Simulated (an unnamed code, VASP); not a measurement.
One calculation of ZrS2, two programs

Contents of INCAR:

```
AGGAC = 1.0 ; AGGAX = 1.0
ALDAC = 0.0 ; ALDAX = 1.0
ALGO = Normal ; EDIFF = 1E-6
ENCUT = 500 ; GGA = B5
GGA_COMPAT = F ; ISIF = 2
ISMEAR = 0 ; LASPH = T
LCHARG = T ; LELF = T
LREAL = F ; LVHAR = T
LWAVE = F ; NBANDS = 19
NELM = 120 ; PREC = Accurate
SIGMA = 0.01
```

The input KPOINTS:

```
k-points
0
Gamma
  6 6 3
```

The input POSCAR:

```
ZrS2
1.0
    3.6913830000      0.0000000000      0.0000000000
   -1.8456915000      3.1968314531      0.0000000000
    0.0000000000      0.0000000000      6.0410770000
Zr S
1 2
Direct
    0.0000000000      0.0000000000      0.0000000000
    0.6666666667      0.3333333333      0.7620900000
    0.3333333333      0.6666666667      0.2379100000
```

Input for the unnamed code:

```yaml
crystal:
  lattice:
    a: 3.691383
    b: 3.691383
    c: 6.041077
    alpha: 90.0
    beta: 90.0
    gamma: 120.0
  space_group: 164
  atoms:
    - { symbol: Zr, position: [0.0, 0.0, 0.0] }
    - { symbol: S, position: [0.6666666666666666, 0.3333333333333333, 0.76209] }
accuracy: medium
kpoints:
  mp_grid:
    grid: [6, 6, 3]
hamiltonian:
  xc: blyp
scf:
  algorithm: density_mixing
  n_extra_bands: 16
  occupations:
    method: fixed
output:
  stress: true
  eigenvalues: true
```

Alike in both runs: task single point; functional BLYP; k mesh 6 × 6 × 3; no spin polarisation.

|  | VASP | unnamed code |
| --- | --- | --- |
| version | VASP 6.6.1 | unnamed code |
| potentials or method | VASP PAW PBE potentials, release 64 (Zr_sv, S), cutoff 500 eV | plane waves, PAW |
| occupations | gaussian, width 0.01 eV | fixed |
| valence electrons in the cell | 24 | 24 |

VASP gave:

```
gap on the k mesh at the Fermi level (eV)                     : 1.16
pressure (GPa)                                                : 4.3
traceless stress, the component that is largest in VASP (GPa) : -0.51
```

Task: What did the unnamed code give for the same quantities?

Result: gap on the k mesh at the Fermi level (eV): 1.16; pressure (GPa): 4.2; traceless stress, the component that is largest in VASP (GPa): -0.50.

VASP's potentials were made for PBE, not for BLYP.
